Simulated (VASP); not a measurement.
# W2CO2 in VASP: single point with PBE+D3(BJ)

Aim: the single point of W2CO2 with PBE+D3(BJ).

All numbers are computed with VASP 6.6.1; they aren't measurements. Logs are shortened: lines on timing, memory, paths and dates and some standing lists are left out, and cuts for length are marked.

### 1 The cell of the first run

The cell holds a slab with vacuum, 5 atoms: a = 3.218 Å, b = 3.218 Å, c = 34.000 Å, α = 90.00°, β = 90.00°, γ = 120.00°.

### 2 Single point, PBE+D3(BJ) (biaxial strain +0.040, then relaxed in part)

File INCAR:

```
SYSTEM = W2CO2
PREC = Accurate
ENCUT = 910
EDIFF = 1E-6
ISMEAR = 0
SIGMA = 0.1
LREAL = .False.
LASPH = .True.
NELM = 120
ALGO = Normal
ISIF = 2
LWAVE = .False.
LCHARG = .False.
LDIPOL = .True.
IDIPOL = 3
DIPOL = 0.5 0.5 0.500
GGA = PE
IVDW = 12
NBANDS = 30
GGA_COMPAT = .False.
NELMDL = -8
```

File KPOINTS:

```
Automatic mesh
0
Gamma
  15 15 1
  0 0 0
```

File POSCAR:

```
W2CO2
1.0
    3.2181908717      0.0000000000      0.0000000000
   -1.6090954359      2.7870350491      0.0000000000
    0.0000000000      0.0000000000     34.0000000000
W C O
2 1 2
Direct
    0.3333333333      0.6666666667      0.5315842593
    0.6666666667      0.3333333333      0.4684157407
    0.0000000000      0.0000000000      0.5000000000
    0.6666666667      0.3333333333      0.5636170853
    0.3333333333      0.6666666667      0.4363829147
```

Potentials or basis: VASP PAW PBE potentials, release 64 (W_sv, C_h, O_h).

On the command line:

```console
cat potpaw_PBE.64/W_sv/POTCAR potpaw_PBE.64/C_h/POTCAR potpaw_PBE.64/O_h/POTCAR > POTCAR
mpirun -np 1 vasp_std > vasp.out
```

OUTCAR:

```text
SYSTEM = W2CO2
   PREC = Accurate
   ENCUT = 910
   EDIFF = 1E-6
   ISMEAR = 0
   LREAL = .False.
   LASPH = .True.
   NELM = 120
   ISIF = 2
   GGA = PE
   IVDW = 12
   NELMDL = -8
 IVDW          = 12

 ion  position               nearest neighbor table
   1  0.333  0.667  0.532-   3 2.15   3 2.15   3 2.15   4 2.15   4 2.15   4 2.15   2 2.84   2 2.84
                             2 2.84
   2  0.667  0.333  0.468-   3 2.15   3 2.15   3 2.15   5 2.15   5 2.15   5 2.15   1 2.84   1 2.84
                             1 2.84
   3  0.000  0.000  0.500-   1 2.15   2 2.15   2 2.15   1 2.15   2 2.15   1 2.15
   4  0.667  0.333  0.564-   1 2.15   1 2.15   1 2.15
   5  0.333  0.667  0.436-   2 2.15   2 2.15   2 2.15

  LATTYP: Found a hexagonal cell.
 ALAT       =     3.2181908717
 C/A-ratio  =    10.5649420297

  Lattice vectors:

 A1 = (   3.2181908717,   0.0000000000,   0.0000000000)
 A2 = (  -1.6090954359,   2.7870350491,   0.0000000000)
 A3 = (   0.0000000000,   0.0000000000,  34.0000000000)

Analysis of symmetry for initial positions (statically):
=====================================================================
 Subroutine PRICEL returns:
 Original cell was already a primitive cell.

 Routine SETGRP: Setting up the symmetry group for a
 hexagonal supercell.

 Subroutine GETGRP returns: Found 12 space group operations
 (whereof 12 operations were pure point group operations)
 out of a pool of 24 trial point group operations.

The static configuration has the point symmetry D_3d.

Analysis of symmetry for dynamics (positions and initial velocities):
=====================================================================
 Subroutine PRICEL returns:
 Original cell was already a primitive cell.

 Routine SETGRP: Setting up the symmetry group for a
 hexagonal supercell.

 Subroutine GETGRP returns: Found 12 space group operations
 (whereof 12 operations were pure point group operations)
 out of a pool of 24 trial point group operations.

The dynamic configuration has the point symmetry D_3d.

 Subroutine INISYM returns: Found 12 space group operations
 (whereof 12 operations are pure point group operations),
 and found     1 'primitive' translations

----------------------------------------------------------------------------------------

                                     Primitive cell

  volume of cell :     304.9532

  direct lattice vectors                    reciprocal lattice vectors
     3.218190872  0.000000000  0.000000000     0.310733589  0.179402121  0.000000000
    -1.609095436  2.787035049  0.000000000     0.000000000  0.358804243  0.000000000
[... 101 lines left out ...]
   PSTRESS=    0.0 pullay stress
   NELECT =      44.0000    total number of electrons
   NUPDOWN=      -1.0000    fix difference up-down
   EMIN   =  10.00;   EMAX   =-10.00  energy-range for DOS
   EFERMI =   0.00;   METHOD = LEGACY
   ISMEAR =     0;   SIGMA  =   0.10  broadening in eV -4-tet -1-fermi 0-gaus
   EFERMI_NEDOS =   21; number of points for ismear=-14 and -15
   IALGO  =     38    algorithm
   IMIX   =      4    mixing-type and parameters
     AMIX     =   0.40;   BMIX     =  1.00
     AMIX_MAG =   1.60;   BMIX_MAG =  1.00
  volume/ion in A,a.u.               =      60.99       411.59
  Fermi-wavevector in a.u.,A,eV,Ry     =   0.858647  1.622608 10.031232  0.737275
  Thomas-Fermi vector in A             =   1.975883
   LORBIT       =      0    0 simple, 1 ext, 2 COOP (PROOUT), +10 PAW based schemes
   GGA     = PE    functional components
   LHFCALC =     F    Hartree Fock is set to
   AEXX    =    0.0000 exact exchange contribution
   IVDW    =    12    specifies the selected vdW correction
   LEPSILON=     F    determine dielectric tensor
   LRPA    =     F    only Hartree local field effects (RPA)
 non-spin polarized calculation
 Gauss-broadening in eV      SIGMA  =   0.10
  energy-cutoff  :      910.00
  volume of cell :      304.95
 maximum number of plane-waves:     19088
 NGX is ok and might be reduce to    32
   NGX = 15   NGY = 15   NGZ =167

 number of electron      44.0000001 magnetization

 dipolmoment           0.000000      0.000000      0.000000 electrons x Angstroem

 Free energy of the ion-electron system (eV)
  ---------------------------------------------------
  ext. energy  EPLUGINS =         0.00000000
  ---------------------------------------------------
  free energy    TOTEN  =       -49.13260623 eV

  energy without entropy =      -49.12321961  energy(sigma->0) =      -49.12791292

 E-fermi :  -3.2451     XC(G=0):  -2.6339

 val. band max:       -3.2739880476   @ k =   0.4000   0.2000   0.0000
 cond. band min:      -3.2024774437   @ k =   0.4000   0.1333   0.0000
 fundamental gap:      0.0715106040
 Fermi energy:        -3.2450611766

 k-point     1 :       0.0000    0.0000    0.0000
  band No.  band energies     occupation
      1     -78.7788      2.00000
      2     -78.7206      2.00000
      3     -43.2463      2.00000
      4     -42.8628      2.00000
      5     -42.8628      2.00000
      6     -42.7450      2.00000
[... 781 lines left out ...]
     29       2.7177      0.00000
     30       2.7674      0.00000

 [... further k-points ...]

------------------------ aborting loop because EDIFF is reached ----------------------------------------

 vacuum level on the upper side and lower side of the slab       (xc-potential included)        -0.022        -0.022

 Edisp (eV)   -1.08898

 E8    (eV) :    -0.5031

  FORCE on cell =-STRESS in cart. coord.  units (eV):
  Direction    XX          YY          ZZ          XY          YZ          ZX
  --------------------------------------------------------------------------------------
  -------------------------------------------------------------------------------------
  Total      -7.23277    -7.23277     0.18991     0.00000     0.00000     0.00000
  in kB     -37.99989   -37.99989     0.99776     0.00000     0.00000     0.00000
  external pressure =      -25.00 kB  Pullay stress =        0.00 kB

 VOLUME and BASIS-vectors are now :
 -----------------------------------------------------------------------------
  energy-cutoff  :      910.00
  volume of cell :      304.95
      direct lattice vectors                 reciprocal lattice vectors
     3.218190872  0.000000000  0.000000000     0.310733589  0.179402121  0.000000000
    -1.609095436  2.787035049  0.000000000     0.000000000  0.358804243  0.000000000
     0.000000000  0.000000000 34.000000000     0.000000000  0.000000000  0.029411765

 POSITION                                       TOTAL-FORCE (eV/Angst)
 -----------------------------------------------------------------------------------
     -0.00000      1.85802     18.07386         0.000000      0.000000     -0.018630
      1.60910      0.92901     15.92614        -0.000000      0.000000      0.018630
      0.00000      0.00000     17.00000         0.000000      0.000000      0.000000
      1.60910      0.92901     19.16298        -0.000000      0.000000      0.085394
     -0.00000      1.85802     14.83702         0.000000      0.000000     -0.085394
 -----------------------------------------------------------------------------------
    total drift:                               -0.000000      0.000000     -0.000000

  FREE ENERGIE OF THE ION-ELECTRON SYSTEM (eV)
  ---------------------------------------------------
  free  energy   TOTEN  =       -50.2215847656 eV

  energy  without entropy=      -50.2121981429  energy(sigma->0) =      -50.21689145

 vacuum level on the upper side and lower side of the slab         2.775         2.775
```

OSZICAR:

```text
N       E                     dE             d eps       ncg     rms          rms(c)
DAV:   1     0.539260982143E+03    0.53926E+03   -0.28877E+04  1996   0.182E+03
DAV:   2     0.308795842612E+02   -0.50838E+03   -0.49137E+03  2150   0.367E+02
DAV:   3    -0.545961047065E+02   -0.85476E+02   -0.83233E+02  2382   0.127E+02
[... 18 lines left out ...]
DAV:  22    -0.491326008067E+02   -0.74254E-05   -0.24514E-07  1176   0.315E-03    0.102E-03
DAV:  23    -0.491326024793E+02   -0.16726E-05   -0.12669E-07  1134   0.207E-03    0.216E-04
DAV:  24    -0.491326047638E+02   -0.22846E-05   -0.63673E-08  1074   0.135E-03    0.410E-04
DAV:  25    -0.491326059181E+02   -0.11543E-05   -0.35437E-08  1158   0.776E-04    0.267E-04
DAV:  26    -0.491326062328E+02   -0.31465E-06   -0.98140E-09  1074   0.591E-04
   1 F= -.50221585E+02 E0= -.50216891E+02  d E =-.938662E-02
```

Run time: 9.6 min. Hardware: 1 thread of Intel Xeon 6975P-C (Granite Rapids), shared host; peak memory 1 GiB.

Results:

- Free energy: -50.2216 eV
- Largest force: 0.085 eV/Å
- Band gap on the k mesh: zero (bands 22 and 23 overlap by 0.79 eV)
- Dispersion energy per atom: -0.218 eV

Forces on the atoms (eV/Å):
```
W    0.000  0.000 -0.019
W    0.000  0.000  0.019
C    0.000  0.000  0.000
O    0.000  0.000  0.085
O    0.000  0.000 -0.085
```

Caveat: the cell differs from its parent crystal (biaxial strain +0.040, then relaxed in part); the cutoff is under 1.25 times the usual one of these potentials, so pressure, stress and relaxed cells hold a basis-set (Pulay) error; spin-orbit coupling is left out, which moves the levels of the heavy elements.
